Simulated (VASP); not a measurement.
Wanted: the native input for a VASP 6.6.1 run.

- Task: relaxation of volume and atoms at fixed shape
- Functional: PBE
- Potentials or basis: VASP PAW PBE potentials, release 64 (Sr_sv, O)
- Cutoff: 600 eV
- k mesh: 8 × 8 × 8
- Occupations: gaussian, width 0.01 eV
- Spin: no spin polarisation
- Dipole correction: no
- Further INCAR settings: ALGO = Normal; EDIFF = 1e-07; IBRION = 2; EDIFFG = -0.01; NSW = 80; ISIF = 8

The structure of SrO lies in POSCAR:

```
SrO
1.0
    0.0000000000      2.5663000000      2.5663000000
    2.5663000000      0.0000000000      2.5663000000
    2.5663000000      2.5663000000      0.0000000000
Sr O
1 1
Direct
    0.5000000000      0.5000000000      0.5000000000
    0.0000000000      0.0000000000      0.0000000000
```

These files were run (other wordings do the same):

INCAR

```
PREC     = Accurate       # precision mode
ENCUT    = 600            # plane-wave cutoff, eV
EDIFF    = 1E-7           # SCF threshold, eV
ISMEAR   = 0              # smearing method
SIGMA    = 0.01           # smearing width, eV
LREAL    = False          # projectors in reciprocal space
LASPH    = True           # aspherical terms in the spheres
NELM     = 120            # most SCF steps
ALGO     = Normal         # electronic algorithm
ISIF     = 8              # what is computed and relaxed
LWAVE    = False          # write WAVECAR
LCHARG   = False          # write CHGCAR
GGA      = PE             # functional
IBRION   = 2              # ionic algorithm
NSW      = 80             # ionic steps
EDIFFG   = -0.01          # ionic threshold
GGA_COMPAT= False        
NELMIN   = 4
```

KPOINTS

```
Automatic mesh
0
Gamma
  8 8 8
```

Potentials or basis: VASP PAW PBE potentials, release 64 (Sr_sv, O).

Run with:

```bash
$ cat potpaw_PBE.64/Sr_sv/POTCAR potpaw_PBE.64/O/POTCAR > POTCAR
$ mpirun -np 1 vasp_std > vasp.out
```

It gave:

```json
{
  "Relaxed volume": "17.62 Å³/atom",
  "Relaxed cell": "a = 3.680 Å, b = 3.680 Å, c = 3.680 Å, α = 60.00°, β = 60.00°, γ = 60.00°",
  "Space group after relaxing (to 0.1 Å)": "Fm-3m (No. 225)",
  "Energy gained by relaxing": "8.2 meV/atom",
  "Ionic steps": "3",
  "Pressure after relaxing": "0.0 GPa",
  "Band gap on the k mesh": "3.28 eV (least direct gap 3.39 eV)"
}
```

It took 47 s on 1 thread of Intel Xeon 8481C, on a shared host, peak memory 0.18 GiB.
